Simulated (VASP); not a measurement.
# BP in VASP: notebook

The runs below take BP through single point, with PBE.

Everything below comes from runs of VASP 6.6.1. Logs are shortened: lines on timing, memory, paths and dates and some standing lists are left out, and cuts for length are marked.

### 1 The cell of the first run

The cell holds a slab with vacuum, 2 atoms: a = 3.241 Å, b = 3.241 Å, c = 28.000 Å, α = 90.00°, β = 90.00°, γ = 120.00°.

### 2 Single point, PBE

INCAR

```
PREC = Accurate
ENCUT = 420
EDIFF = 1E-6
ISMEAR = 0
SIGMA = 0.1
LREAL = False
LASPH = True
NELM = 120
ALGO = Normal
ISIF = 2
LWAVE = False
LCHARG = False
LDIPOL = True
IDIPOL = 3
DIPOL = 0.5 0.5 0.500
GGA = PE
NBANDS = 11
GGA_COMPAT = False
NELMDL = -8
```

KPOINTS

```
Automatic mesh
0
Gamma
  6 6 1
```

POSCAR

```
BP
1.0
    3.2413774850      0.0000000000      0.0000000000
   -1.6206887425      2.8071152452      0.0000000000
    0.0000000000      0.0000000000     28.0000000000
B P
1 1
Direct
    0.3333333333      0.6666666667      0.5068214286
    0.6666666667      0.3333333333      0.4931785714
```

Potentials or basis: VASP PAW PBE potentials, release 64 (B, P).

Command:

```console
cat potpaw_PBE.64/B/POTCAR potpaw_PBE.64/P/POTCAR > POTCAR
mpirun -np 1 vasp_std > vasp.out
```

OUTCAR:

```text
PREC = Accurate
   ENCUT = 420
   EDIFF = 1E-6
   ISMEAR = 0
   LREAL = False
   LASPH = True
   NELM = 120
   ISIF = 2
   GGA = PE
   NELMDL = -8

 ion  position               nearest neighbor table
   1  0.333  0.667  0.507-   2 1.91   2 1.91   2 1.91
   2  0.667  0.333  0.493-   1 1.91   1 1.91   1 1.91

  LATTYP: Found a hexagonal cell.
 ALAT       =     3.2413774850
 C/A-ratio  =     8.6383027369

  Lattice vectors:

 A1 = (   3.2413774850,   0.0000000000,   0.0000000000)
 A2 = (  -1.6206887425,   2.8071152452,   0.0000000000)
 A3 = (   0.0000000000,   0.0000000000,  28.0000000000)

Analysis of symmetry for initial positions (statically):
=====================================================================
 Subroutine PRICEL returns:
 Original cell was already a primitive cell.

 Routine SETGRP: Setting up the symmetry group for a
 hexagonal supercell.

 Subroutine GETGRP returns: Found  6 space group operations
 (whereof  6 operations were pure point group operations)
 out of a pool of 24 trial point group operations.

The static configuration has the point symmetry C_3v.

Analysis of symmetry for dynamics (positions and initial velocities):
=====================================================================
 Subroutine PRICEL returns:
 Original cell was already a primitive cell.

 Routine SETGRP: Setting up the symmetry group for a
 hexagonal supercell.

 Subroutine GETGRP returns: Found  6 space group operations
 (whereof  6 operations were pure point group operations)
 out of a pool of 24 trial point group operations.

The dynamic configuration has the point symmetry C_3v.

 Subroutine INISYM returns: Found  6 space group operations
 (whereof  6 operations are pure point group operations),
 and found     1 'primitive' translations

----------------------------------------------------------------------------------------

                                     Primitive cell

  volume of cell :     254.7698

  direct lattice vectors                    reciprocal lattice vectors
     3.241377485  0.000000000  0.000000000     0.308510812  0.178118800  0.000000000
    -1.620688743  2.807115245  0.000000000     0.000000000  0.356237601  0.000000000
     0.000000000  0.000000000 28.000000000     0.000000000  0.000000000  0.035714286

  length of vectors
     3.241377485  3.241377485 28.000000000     0.356237601  0.356237601  0.035714286

  position of ions in fractional coordinates (direct lattice)
     0.333333333  0.666666667  0.506821429
     0.666666667  0.333333333  0.493178571

  ion indices of the primitive-cell ions
   primitive index   ion index
[... 73 lines left out ...]
   IALGO  =     38    algorithm
   IMIX   =      4    mixing-type and parameters
     AMIX     =   0.40;   BMIX     =  1.00
     AMIX_MAG =   1.60;   BMIX_MAG =  1.00
  volume/ion in A,a.u.               =     127.38       859.64
  Fermi-wavevector in a.u.,A,eV,Ry     =   0.516482  0.976010  3.629410  0.266754
  Thomas-Fermi vector in A             =   1.532434
   LORBIT       =      0    0 simple, 1 ext, 2 COOP (PROOUT), +10 PAW based schemes
   GGA     = PE    functional components
   LHFCALC =     F    Hartree Fock is set to
   AEXX    =    0.0000 exact exchange contribution
   IVDW    =     0    specifies the selected vdW correction
   LEPSILON=     F    determine dielectric tensor
   LRPA    =     F    only Hartree local field effects (RPA)
 non-spin polarized calculation
 Gauss-broadening in eV      SIGMA  =   0.10
  energy-cutoff  :      420.00
  volume of cell :      254.77
 maximum number of plane-waves:      5049
 NGX is ok and might be reduce to    24
   NGX = 11   NGY = 11   NGZ = 93

 dipolmoment           0.000000      0.000000      0.000753 electrons x Angstroem

 number of electron       8.0000000 magnetization

 dipolmoment           0.000000      0.000000     -0.001758 electrons x Angstroem

 Free energy of the ion-electron system (eV)
  ---------------------------------------------------
  ext. energy  EPLUGINS =         0.00000000
  ---------------------------------------------------
  free energy    TOTEN  =       -11.92926709 eV

  energy without entropy =      -11.92926709  energy(sigma->0) =      -11.92926709

 E-fermi :  -3.7754     XC(G=0):  -1.5636

 val. band max:       -4.2174056675   @ k =   0.3333   0.3333   0.0000
 cond. band min:      -3.0623997681   @ k =   0.3333   0.3333   0.0000
 fundamental gap:      1.1550058994
 Fermi energy:        -3.7754421507

 k-point     1 :       0.0000    0.0000    0.0000
  band No.  band energies     occupation
      1     -17.2854      2.00000
      2      -7.9795      2.00000
      3      -5.1356      2.00000
      4      -5.1356      2.00000
      5      -0.8245      0.00000
      6       0.8066      0.00000
      7       0.8066      0.00000
      8       0.8714      0.00000
      9       1.1027      0.00000
     10       1.2743      0.00000
     11       1.5546      0.00000
[... 71 lines left out ...]
 k-point     7 :       0.3333    0.3333    0.0000
  band No.  band energies     occupation
      1     -13.8807      2.00000
      2     -11.5986      2.00000
      3      -9.7234      2.00000
      4      -4.2174      2.00000
      5      -3.0624      0.00000
      6       1.8236      0.00000
      7       3.9338      0.00000
      8       4.9259      0.00000
      9       5.6125      0.00000
     10       5.8840      0.00000
     11       6.2738      0.00000

------------------------ aborting loop because EDIFF is reached ----------------------------------------

 vacuum level on the upper side and lower side of the slab       (xc-potential included)        -0.025         0.010

  FORCE on cell =-STRESS in cart. coord.  units (eV):
  Direction    XX          YY          ZZ          XY          YZ          ZX
  --------------------------------------------------------------------------------------
  -------------------------------------------------------------------------------------
  Total       -1.3152917     -1.3152917     -0.5064528      0.0000000      0.0000000      0.0000000
  in kB       -8.2715095     -8.2715095     -3.1849431      0.0000000      0.0000000      0.0000000
  external PRESSURE =      -6.5759874 kB  Pullay stress =       0.0000000 kB

 VOLUME and BASIS-vectors are now :
 -----------------------------------------------------------------------------
  energy-cutoff  :      420.00
  volume of cell :      254.77
      direct lattice vectors                 reciprocal lattice vectors
     3.241377485  0.000000000  0.000000000     0.308510812  0.178118800  0.000000000
    -1.620688743  2.807115245  0.000000000     0.000000000  0.356237601  0.000000000
     0.000000000  0.000000000 28.000000000     0.000000000  0.000000000  0.035714286

 POSITION                                       TOTAL-FORCE (eV/Angst)
 -----------------------------------------------------------------------------------
     -0.00000      1.87141     14.19100        -0.000000      0.000000     -1.315133
      1.62069      0.93571     13.80900         0.000000     -0.000000      1.315133
 -----------------------------------------------------------------------------------
    total drift:                               -0.000000      0.000000      0.000113

  FREE ENERGIE OF THE ION-ELECTRON SYSTEM (eV)
  ---------------------------------------------------
  free  energy   TOTEN  =       -11.9292670900 eV

  energy  without entropy=      -11.9292670900  energy(sigma->0) =      -11.92926709

 vacuum level on the upper side and lower side of the slab         1.104         1.139
```

Wall time 22 s (1 thread of Intel Xeon Platinum 8488C (Sapphire Rapids), shared host); peak memory 0.31 GiB.

What came out:

- Free energy: -11.9293 eV
- Largest force: 1.315 eV/Å
- Band gap on the k mesh: 1.16 eV

Forces in eV/Å, atoms in the order of the input:
```
B    0.000  0.000 -1.315
P    0.000  0.000  1.315
```

### 3 Single point, PBE

INCAR

```
PREC = Accurate ; ENCUT = 420
EDIFF = 1E-6 ; ISMEAR = 0
SIGMA = 0.1 ; LREAL = F
LASPH = T ; NELM = 120
ALGO = Normal ; ISIF = 2
LWAVE = F ; LCHARG = F
LDIPOL = T ; IDIPOL = 3
DIPOL = 0.5 0.5 0.500 ; GGA = PE
NBANDS = 11 ; GGA_COMPAT = F
NELMDL = -8
```

KPOINTS

```
regular mesh
0
Gamma
  9 9 1
```

POSCAR is that of step 2.

Potentials or basis: VASP PAW PBE potentials, release 64 (B, P).

Command:

```console
cat potpaw_PBE.64/B/POTCAR potpaw_PBE.64/P/POTCAR > POTCAR
mpirun -np 1 vasp_std > vasp.out
```

It took 29 s on 1 thread of Intel Xeon Platinum 8488C (Sapphire Rapids), shared host; peak memory 0.32 GiB.

It converged, with:

- Free energy: -11.9368 eV
- Largest force: 1.317 eV/Å
- Band gap on the k mesh: 1.16 eV

Forces on the atoms (eV/Å):
```
B    0.000  0.000 -1.317
P    0.000  0.000  1.317
```

Levels at points of the mesh, in eV from the valence-band top:
| k point | band 1 | band 2 | band 3 | band 4 | band 5 | band 6 | band 7 | band 8 |
| --- | --- | --- | --- | --- | --- | --- | --- | --- |
| (0.00, 0.00, 0.00) | -13.07 | -3.76 | -0.91 | -0.91 | 3.40 | 5.03 | 5.03 | 5.09 |
